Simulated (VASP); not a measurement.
Input of a VASP 6.6.1 run:

Contents of INCAR:

```
SYSTEM = RaB
PREC     = Accurate       ! precision mode
ENCUT    = 500            ! plane-wave cutoff, eV
EDIFF    = 1E-6           ! SCF threshold, eV
ISMEAR   = 0              ! smearing method
SIGMA    = 0.05           ! smearing width, eV
LREAL    = .False.        ! projectors in reciprocal space
LASPH    = .True.         ! aspherical terms in the spheres
NELM     = 120            ! most SCF steps
ALGO     = Normal         ! electronic algorithm
ISIF     = 2              ! what is computed and relaxed
LWAVE    = .False.        ! write WAVECAR
LCHARG   = .False.        ! write CHGCAR
GGA      = PE             ! functional
NBANDS   = 14             ! bands
GGA_COMPAT= .False.
```

Contents of KPOINTS:

```
regular mesh
0
Gamma
  6 6 4
  0 0 0
```

The input POSCAR:

```
RaB
1.0
    4.4276015454      0.0000000000      0.0000000000
   -2.2138007727      3.8344154161      0.0000000000
    0.0000000000      0.0000000000      4.0082128028
Ra B
1 1
Direct
    0.0000000000      0.0000000000      0.0000000000
    0.6666666667      0.3333333333      0.5000000000
```

Potentials or basis: VASP PAW PBE potentials, release 64 (Ra_sv, B).

Run with:

```bash
$ cat potpaw_PBE.64/Ra_sv/POTCAR potpaw_PBE.64/B/POTCAR > POTCAR
$ mpirun -np 1 vasp_std > vasp.out
```

Q: What does it give for the pressure?

A: -1.8 GPa.

Q: Predict the band gap on the k mesh.

A: Zero (an odd number of electrons rules out a gap without spin polarisation).

Stress tensor (GPa, compression positive):
```
-1.67  0.00  0.00
 0.00 -1.67  0.00
 0.00  0.00 -2.19
```

Caveat: the k points lie up to 0.39 Å⁻¹ apart, too coarse for converged energies and pressures of a metal; spin-orbit coupling is left out, which moves the levels of the heavy elements; an odd number of electrons without spin polarisation forces a metal; a magnetic or distorted state may lie lower.

Run time: the PBE single point behind this (2 atoms in its input) needed 30 s on one MPI rank of Intel Xeon 8259CL. The host was shared, so the time is rough.
